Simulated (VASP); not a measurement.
# HfMoC2 (P1) in VASP: notebook

Runs on HfMoC2. Level: PBE. Tasks: single point.

Everything below comes from runs of VASP 6.6.1. Logs are shortened: lines on timing, memory, paths and dates and some standing lists are left out, and cuts for length are marked.

## (1) The cell of the first run

The typed cell holds 4 atoms: a = 3.268 Å, b = 3.255 Å, c = 4.505 Å, α = 90.41°, β = 88.16°, γ = 91.41°.

## (2) Single point, PBE

Contents of INCAR:

```
ALGO     = Normal         # electronic algorithm
EDIFF    = 1E-6           # SCF threshold, eV
ENCUT    = 520            # plane-wave cutoff, eV
GGA      = PE             # functional
ISIF     = 2              # what is computed and relaxed
ISMEAR   = -1             # smearing method
LASPH    = T              # aspherical terms in the spheres
LCHARG   = T              # write CHGCAR
LELF     = T              # ELF
LREAL    = F              # projectors in reciprocal space
LVHAR    = T            
LWAVE    = F              # write WAVECAR
NBANDS   = 24             # bands
NELM     = 80             # most SCF steps
PREC     = Accurate       # precision mode
SIGMA    = 0.1            # smearing width, eV
```

Contents of KPOINTS:

```
k-points
0
Gamma
  5 5 4
```

Contents of POSCAR:

```
HfMoC2
1.0
    3.2670000000     -0.0400900000      0.0517900000
   -0.0400900000      3.2546000000     -0.0112900000
    0.0727900000     -0.0158600000      4.5044000000
Hf Mo C
1 1 2
Direct
    0.0187300000      0.9801900000      0.9896300000
    0.5213800000      0.4956300000      0.5022600000
    0.9900656895      0.0183049033      0.4697502269
    0.4756000000      0.5198300000      0.0385700000
```

Potentials or basis: VASP PAW PBE potentials, release 64 (Hf_pv, Mo_sv, C).

Launch:

```console
> cat potpaw_PBE.64/Hf_pv/POTCAR potpaw_PBE.64/Mo_sv/POTCAR potpaw_PBE.64/C/POTCAR > POTCAR
> mpirun -np 1 vasp_std > vasp.out
```

OUTCAR:

```text
EDIFF = 1E-6
   ENCUT = 520
   GGA = PE
   ISIF = 2
   ISMEAR = -1
   LASPH = T
   LREAL = F
   NELM = 80
   PREC = Accurate

 ion  position               nearest neighbor table
   1  0.019  0.980  0.990-   4 2.16   3 2.16   4 2.29   4 2.30   3 2.35   4 2.53   2 3.14   2 3.16
                             2 3.17   2 3.19   2 3.26   2 3.27   2 3.30   2 3.31
   2  0.521  0.496  0.502-   4 2.10   3 2.21   3 2.26   3 2.31   4 2.42   3 2.47   1 3.14   1 3.16
                             1 3.17   1 3.19   1 3.26   1 3.27   1 3.30   1 3.31
   3  0.990  0.018  0.470-   1 2.16   2 2.21   2 2.26   2 2.31   1 2.35   2 2.47
   4  0.476  0.520  0.039-   2 2.10   1 2.16   1 2.29   1 2.30   2 2.42   1 2.53

  LATTYP: Found a triclinic cell.
 ALAT       =     3.2676564098
 B/A-ratio  =     1.3786688222
 C/A-ratio  =     0.9960859027
 COS(alpha) =     0.0071874215
 COS(beta)  =     0.0246371702
 COS(gamma) =     0.0320446042

  Lattice vectors:

 A1 = (   3.2670000000,  -0.0400900000,   0.0517900000)
 A2 = (   0.0727900000,  -0.0158600000,   4.5044000000)
 A3 = (   0.0400900000,  -3.2546000000,   0.0112900000)

Analysis of symmetry for initial positions (statically):
=====================================================================
 Subroutine PRICEL returns:
 Original cell was already a primitive cell.

 Routine SETGRP: Setting up the symmetry group for a
 triclinic supercell.

 Subroutine GETGRP returns: Found  1 space group operations
 (whereof  1 operations were pure point group operations)
 out of a pool of  2 trial point group operations.

The static configuration has the point symmetry C_1 .

Analysis of symmetry for dynamics (positions and initial velocities):
=====================================================================
 Subroutine PRICEL returns:
 Original cell was already a primitive cell.

 Routine SETGRP: Setting up the symmetry group for a
 triclinic supercell.

 Subroutine GETGRP returns: Found  1 space group operations
 (whereof  1 operations were pure point group operations)
 out of a pool of  2 trial point group operations.

The dynamic configuration has the point symmetry C_1 .

 Subroutine INISYM returns: Found  1 space group operations
 (whereof  1 operations are pure point group operations),
 and found     1 'primitive' translations

----------------------------------------------------------------------------------------

                                     Primitive cell

  volume of cell :      47.8743

  direct lattice vectors                    reciprocal lattice vectors
     3.267000000 -0.040090000  0.051790000     0.306215526  0.003754828 -0.004935147
    -0.040090000  3.254600000 -0.011290000     0.003754836  0.307307215  0.001021352
     0.072790000 -0.015860000  4.504400000    -0.003511347  0.000727075  0.222064453

  length of vectors
     3.267656410  3.254866485  4.505016014     0.306278309  0.307331851  0.222093403

  position of ions in fractional coordinates (direct lattice)
     0.018730000  0.980190000  0.989630000
     0.521380000  0.495630000  0.502260000
     0.990065689  0.018304903  0.469750227
     0.475600000  0.519830000  0.038570000

  ion indices of the primitive-cell ions
   primitive index   ion index
                 1           1
                 2           2
                 3           3
                 4           4

----------------------------------------------------------------------------------------

 KPOINTS: k-points

Automatic generation of k-mesh.
 Grid dimensions read from file:
 generate k-points for:    5    5    4

 Generating k-lattice:

  Cartesian coordinates                     Fractional coordinates (reciprocal lattice)
     0.061243105  0.000750966 -0.000987029     0.200000000 -0.000000000  0.000000000
     0.000750967  0.061461443  0.000204270    -0.000000000  0.200000000  0.000000000
    -0.000877837  0.000181769  0.055516113    -0.000000000  0.000000000  0.250000000

  Length of vectors
     0.061255662  0.061466370  0.055523351

  Shift w.r.t. Gamma in fractional coordinates (k-lattice)
     0.000000000  0.000000000  0.000000000

 Subroutine IBZKPT returns following result:
 ===========================================

 Found     51 irreducible k-points:

 Following reciprocal coordinates:
            Coordinates               Weight
  0.000000  0.000000  0.000000      1.000000
  0.200000  0.000000  0.000000      2.000000
  0.400000  0.000000  0.000000      2.000000
  0.000000  0.200000 -0.000000      2.000000
  0.200000  0.200000 -0.000000      2.000000
  0.400000  0.200000  0.000000      2.000000
[... 16 lines left out ...]
 -0.200000  0.200000  0.250000      2.000000
  0.000000  0.400000  0.250000      2.000000
 [... further k-points ...]
   k-points           NKPTS =     51   k-points in BZ     NKDIM =     51   number of bands    NBANDS=     24
   number of dos      NEDOS =    301   number of ions     NIONS =      4
   total plane-waves  NPLWV =  20736
   dimension x,y,z NGX =    24 NGY =   24 NGZ =   36
   dimension x,y,z NGXF=    48 NGYF=   48 NGZF=   72
   ions per type =               1   1   2
   NGX,Y,Z   is equivalent  to a cutoff of  12.21, 12.26, 13.28 a.u.
   NGXF,Y,Z  is equivalent  to a cutoff of  24.42, 24.52, 26.57 a.u.
 SYSTEM =  unknown system
   PREC   = accura    normal or accurate (medium, high low for compatibility)
   ISTART =      0    job   : 0-new  1-cont  2-samecut
   ICHARG =      2    charge: 1-file 2-atom 10-const
   ISPIN  =      1    spin polarized calculation?
   LNONCOLLINEAR =      F non collinear calculations
   LSORBIT =      F    spin-orbit coupling
   LASPH  =      T    aspherical Exc in radial PAW
   ENCUT  =  520.0 eV  38.22 Ry    6.18 a.u.   6.08  6.05  8.38*2*pi/ulx,y,z
   NELM   =     80;   NELMIN=  2; NELMDL= -5     # of ELM steps
   EDIFF  = 0.1E-05   stopping-criterion for ELM
   LREAL  =      F    real-space projection
   EDIFFG = 0.1E-04   stopping-criterion for IOM
   NSW    =      0    number of steps for IOM
   IBRION =     -1    ionic relax: 0-MD 1-quasi-New 2-CG
   NFREE  =      0    steps in history (QN), initial steepest desc. (CG)
   ISIF   =      2    stress and relaxation
   ISYM   =      2    0-nonsym 1-usesym 2-fastsym
   POTIM  = 0.5000    time-step for ionic-motion
   TEBEG  =    0.0;   TEEND  =   0.0 temperature during run
   PSTRESS=    0.0 pullay stress
   NELECT =      32.0000    total number of electrons
   NUPDOWN=      -1.0000    fix difference up-down
   EMIN   =  10.00;   EMAX   =-10.00  energy-range for DOS
   EFERMI =   0.00;   METHOD = LEGACY
   ISMEAR =    -1;   SIGMA  =   0.10  broadening in eV -4-tet -1-fermi 0-gaus
   EFERMI_NEDOS =   21; number of points for ismear=-14 and -15
   IALGO  =     38    algorithm
   IMIX   =      4    mixing-type and parameters
     AMIX     =   0.40;   BMIX     =  1.00
     AMIX_MAG =   1.60;   BMIX_MAG =  1.00
  volume/ion in A,a.u.               =      11.97        80.77
  Fermi-wavevector in a.u.,A,eV,Ry     =   1.431388  2.704932 27.876603  2.048873
  Thomas-Fermi vector in A             =   2.551130
   LORBIT       =      0    0 simple, 1 ext, 2 COOP (PROOUT), +10 PAW based schemes
   GGA     = PE    functional components
   LHFCALC =     F    Hartree Fock is set to
   AEXX    =    0.0000 exact exchange contribution
   IVDW    =     0    specifies the selected vdW correction
   LEPSILON=     F    determine dielectric tensor
   LRPA    =     F    only Hartree local field effects (RPA)
 non-spin polarized calculation
  energy-cutoff  :      520.00
  volume of cell :       47.87
 maximum number of plane-waves:      1308
   NGX = 13   NGY = 13   NGZ = 17

 number of electron      32.0000003 magnetization

 Free energy of the ion-electron system (eV)
  ---------------------------------------------------
  ext. energy  EPLUGINS =         0.00000000
  ---------------------------------------------------
  free energy    TOTEN  =       -40.19172328 eV

  energy without entropy =      -40.13206959  energy(sigma->0) =      -40.16189643

 E-fermi :   8.8367     XC(G=0): -12.6505

 val. band max:        8.7370124147   @ k =   0.4000  -0.4000   0.2500
 cond. band min:       8.8492918315   @ k =   0.0000  -0.2000   0.2500
 fundamental gap:      0.1122794168
 Fermi energy:         8.8366662475

 k-point     1 :       0.0000    0.0000    0.0000
  band No.  band energies     occupation
      1     -53.1853      2.00000
      2     -27.2090      2.00000
      3     -27.2008      2.00000
      4     -27.1968      2.00000
      5     -21.6118      2.00000
      6     -21.3931      2.00000
[... 16 lines left out ...]
     23      13.2060      0.00000
     24      13.3449      0.00000

 k-point     2 :       0.2000    0.0000    0.0000
  band No.  band energies     occupation
      1     -53.1809      2.00000
      2     -27.2663      2.00000
      3     -27.1977      2.00000
      4     -27.1917      2.00000
      5     -21.6049      2.00000
      6     -21.5258      2.00000
[... 16 lines left out ...]
     23      13.2764      0.00000
     24      15.5063      0.00000

 k-point     3 :       0.4000    0.0000    0.0000
  band No.  band energies     occupation
      1     -53.1738      2.00000
      2     -27.3720      2.00000
      3     -27.1842      2.00000
      4     -27.1772      2.00000
      5     -21.7463      2.00000
      6     -21.5924      2.00000
[... 16 lines left out ...]
     23      14.7209      0.00000
     24      15.5864      0.00000

 k-point     4 :       0.0000    0.2000   -0.0000
  band No.  band energies     occupation
      1     -53.1806      2.00000
      2     -27.2745      2.00000
      3     -27.1944      2.00000
      4     -27.1890      2.00000
      5     -21.6042      2.00000
      6     -21.5222      2.00000
[... 16 lines left out ...]
     23      13.3437      0.00000
     24      15.5265      0.00000

 k-point     5 :       0.2000    0.2000   -0.0000
  band No.  band energies     occupation
      1     -53.1762      2.00000
      2     -27.2692      2.00000
      3     -27.2534      2.00000
      4     -27.1848      2.00000
      5     -21.5954      2.00000
      6     -21.5205      2.00000
[... 16 lines left out ...]
     23      13.3012      0.00000
     24      15.0897      0.00000

 k-point     6 :       0.4000    0.2000    0.0000
  band No.  band energies     occupation
      1     -53.1691      2.00000
      2     -27.3629      2.00000
      3     -27.2510      2.00000
      4     -27.1719      2.00000
      5     -21.7204      2.00000
      6     -21.5793      2.00000
[... 16 lines left out ...]
     23      13.6827      0.00000
     24      15.6671      0.00000
[... 379 lines left out ...]
 k-point    21 :       0.4000    0.2000    0.2500
  band No.  band energies     occupation
      1     -53.1691      2.00000
      2     -27.3644      2.00000
      3     -27.2504      2.00000
      4     -27.1770      2.00000
      5     -21.7150      2.00000
      6     -21.5827      2.00000
[... 16 lines left out ...]
     23      14.6467      0.00000
     24      16.4744      0.00000

 k-point    22 :      -0.4000    0.2000    0.2500
  band No.  band energies     occupation
      1     -53.1691      2.00000
      2     -27.3641      2.00000
      3     -27.2499      2.00000
      4     -27.1766      2.00000
      5     -21.7153      2.00000
      6     -21.5836      2.00000
[... 16 lines left out ...]
     23      14.4156      0.00000
     24      16.8136      0.00000

 k-point    23 :      -0.2000    0.2000    0.2500
  band No.  band energies     occupation
      1     -53.1762      2.00000
      2     -27.2705      2.00000
      3     -27.2516      2.00000
      4     -27.1871      2.00000
      5     -21.6068      2.00000
      6     -21.5208      2.00000
[... 16 lines left out ...]
     23      13.9309      0.00000
     24      15.2977      0.00000

 k-point    24 :       0.0000    0.4000    0.2500
  band No.  band energies     occupation
      1     -53.1731      2.00000
      2     -27.3874      2.00000
      3     -27.1845      2.00000
      4     -27.1750      2.00000
      5     -21.7406      2.00000
      6     -21.5930      2.00000
[... 16 lines left out ...]
     23      14.9619      0.00000
     24      16.3198      0.00000

 [... further k-points ...]
[... 5 lines left out ...]
  --------------------------------------------------------------------------------------
  -------------------------------------------------------------------------------------
  Total       -3.6474510     -3.4954779     -0.1795958      0.0611071      0.1393960     -1.2824863
  in kB     -122.0669218   -116.9809354     -6.0104193      2.0450328      4.6650756    -42.9201526
  external PRESSURE =     -81.6860922 kB  Pullay stress =       0.0000000 kB

 VOLUME and BASIS-vectors are now :
 -----------------------------------------------------------------------------
  energy-cutoff  :      520.00
  volume of cell :       47.87
      direct lattice vectors                 reciprocal lattice vectors
     3.267000000 -0.040090000  0.051790000     0.306215526  0.003754828 -0.004935147
    -0.040090000  3.254600000 -0.011290000     0.003754836  0.307307215  0.001021352
     0.072790000 -0.015860000  4.504400000    -0.003511347  0.000727075  0.222064453

 POSITION                                       TOTAL-FORCE (eV/Angst)
 -----------------------------------------------------------------------------------
      0.09393      3.17368      4.44759        -1.006996      1.122260     -0.006513
      1.72004      1.58421      2.28379        -0.243441     -0.080144     -0.224470
      3.26800      0.01243      2.16701        -0.039488     -0.093167      2.085246
      1.53575      1.67216      0.19250         1.289925     -0.948949     -1.854264
 -----------------------------------------------------------------------------------
    total drift:                                0.000174     -0.000204      0.000041

  FREE ENERGIE OF THE ION-ELECTRON SYSTEM (eV)
  ---------------------------------------------------
  free  energy   TOTEN  =       -40.1917232786 eV

  energy  without entropy=      -40.1320695872  energy(sigma->0) =      -40.16189643
```

Run time: 20 s. Hardware: 1 thread of Intel Xeon 6975P-C (Granite Rapids), shared host; peak memory 0.19 GiB.

What came out:

| Property | Result |
| --- | --- |
| Free energy | -40.1917 eV |
| Pressure | -8.2 GPa |
| Largest force | 2.450 eV/Å |
| Band gap on the k mesh | zero (band 16 reaches 9.56 eV, above the bottom of band 17 at 8.00 eV) |

Forces in eV/Å, atoms in the order of the input:
```
Hf  -1.007  1.122 -0.007
Mo  -0.243 -0.080 -0.224
C   -0.039 -0.093  2.085
C    1.290 -0.949 -1.854
```

Stress tensor (GPa, compression positive):
```
-12.21   0.20  -4.29
  0.20 -11.70   0.47
 -4.29   0.47  -0.60
```

Caveat: the k points lie up to 0.39 Å⁻¹ apart; spin-orbit coupling is left out, which moves the levels of the heavy elements; forces of over 1 eV/Å act on the atoms, so gaps and moduli don't describe the material at rest.

## (3) Single point, PBE

This run uses another cell than the first one, of 12.03 Å³/atom, 1.005 times its volume.

Contents of INCAR:

```
ALGO = Normal
EDIFF = 1E-6
ENCUT = 520
GGA = PE
ISIF = 2
ISMEAR = -1
LASPH = T
LCHARG = F
LREAL = F
LWAVE = F
NBANDS = 24
NELM = 80
PREC = Accurate
SIGMA = 0.1
```

KPOINTS is that of step 2.

Contents of POSCAR:

```
HfMoC2
1.0
    3.2724359501     -0.0401567056      0.0518761732
   -0.0401567056      3.2600153178     -0.0113087854
    0.0729111150     -0.0158863894      4.5118948558
Hf Mo C
1 1 2
Direct
    0.0187300000      0.9801900000      0.9896300000
    0.5213800000      0.4956300000      0.5022600000
    0.9961900000      0.0183800000      0.4696800000
    0.4756000000      0.5198300000      0.0385700000
```

Potentials or basis: VASP PAW PBE potentials, release 64 (Hf_pv, Mo_sv, C).

Launch:

```console
> cat potpaw_PBE.64/Hf_pv/POTCAR potpaw_PBE.64/Mo_sv/POTCAR potpaw_PBE.64/C/POTCAR > POTCAR
> mpirun -np 1 vasp_std > vasp.out
```

Wall time 20 s (1 thread of Intel Xeon 6975P-C (Granite Rapids), shared host); peak memory 0.19 GiB.

Results (log left out):

- Free energy: -40.1772 eV
- Pressure: -9.5 GPa
- Largest force: 2.428 eV/Å
- Band gap on the k mesh: zero (band 16 reaches 9.49 eV, above the bottom of band 17 at 7.95 eV)

Forces on the atoms (eV/Å):
```
Hf  -0.944  1.099  0.002
Mo  -0.247 -0.039 -0.251
C   -0.104 -0.136  2.084
C    1.295 -0.924 -1.835
```

Stress tensor (GPa, compression positive):
```
-13.67   0.21  -4.32
  0.21 -12.95   0.49
 -4.32   0.49  -1.77
```

Levels at points of the mesh, in eV from the Fermi level:
| k point | band 12 | band 13 | band 14 | band 15 | band 16 | band 17 | band 18 | band 19 | band 20 | band 21 |
| --- | --- | --- | --- | --- | --- | --- | --- | --- | --- | --- |
| (0.00, 0.00, 0.00) | -2.15 | -1.92 | -1.22 | -0.99 | -0.81 | -0.49 | 0.15 | 0.70 | 1.12 | 1.31 |
| (0.00, 0.00, 0.50) | -3.48 | -2.72 | -2.49 | -1.63 | -1.51 | -0.84 | -0.18 | 1.50 | 2.35 | 3.61 |

Caveat: the k points lie up to 0.39 Å⁻¹ apart; spin-orbit coupling is left out, which moves the levels of the heavy elements; forces of over 1 eV/Å act on the atoms, so gaps and moduli don't describe the material at rest.
